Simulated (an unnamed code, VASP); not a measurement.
# SiNi2: VASP beside the unnamed code

```xyz
12
Lattice="4.9900 0.0000 0.0000 0.0000 3.7200 0.0000 0.0000 0.0000 7.0300" Properties=species:S:1:pos:R:3 pbc="T T T"
Ni    1.6218    2.7900    6.5871
Ni    3.3683    0.9300    0.4429
Ni    0.8732    0.9300    3.0721
Ni    4.1167    2.7900    3.9579
Ni    2.2854    2.7900    2.0879
Ni    2.7046    0.9300    4.9421
Ni    0.2096    0.9300    5.6029
Ni    4.7804    2.7900    1.4271
Si    3.9221    2.7900    6.2286
Si    1.0679    0.9300    0.8014
Si    3.5629    0.9300    2.7136
Si    1.4271    2.7900    4.3164
```

Alike in both runs: task relaxation of cell and atoms; functional revPBE; k mesh 6 × 7 × 4; occupations fermi-dirac, width 0.05 eV; collinear spin.

|  | VASP | unnamed code |
| --- | --- | --- |
| version | VASP 6.6.1 | unnamed code |
| potentials or method | VASP PAW PBE potentials, release 64 (Ni, Si) | unnamed-code PAW |
| plane-wave cutoff (eV) | 600 | 420 |
| valence electrons in the cell | 96 | 160 |

|  | VASP | unnamed code | unnamed code less VASP |
| --- | --- | --- | --- |
| gap on the k mesh at the Fermi level, each at its own relaxed structure (eV) | none | none | - |
| net moment per atom (μB) | 0.00 | 0.00 | 0.000 |
| relaxed volume (Å³/atom) | 11.23 | 11.24 | +0.007 |
| relaxed length of the cell vector where the two differ most in proportion (Å) | 5.057 | 5.064 | +0.0062 |

VASP's potentials were made for PBE, not for revPBE. A gap of «none» marks a metal or a gap that the smearing closes. VASP's potentials hold 96 valence electrons a cell and the unnamed code's 160, so a difference there can come from the potentials and not from the codes.

Noted on the unnamed code's run: the plane-wave basis is chosen anew once the cell has moved, so the energies of steps on either side of that aren't comparable.

Time and hardware:

|  | VASP | unnamed code |
| --- | --- | --- |
| wall time | not given | 214 s |
| run on | 4 cores (one MPI rank each) | 4 threads |
| processor | Intel Xeon 6975P-C (Granite Rapids) | Arm Neoverse V2 |
| launch command | `mpirun -np 4 vasp_std > vasp.out` | `dft run input.yaml --threads 4 --pin off --max-ram 11264MiB --backend cpu --events-out ev --progress --plain --runs-dir out` |

Each run was timed once on a shared host, so it is rough. The unnamed code's time covers its whole relaxation, of 7 steps. The unnamed code was a development build. These times show the scale of the cost.
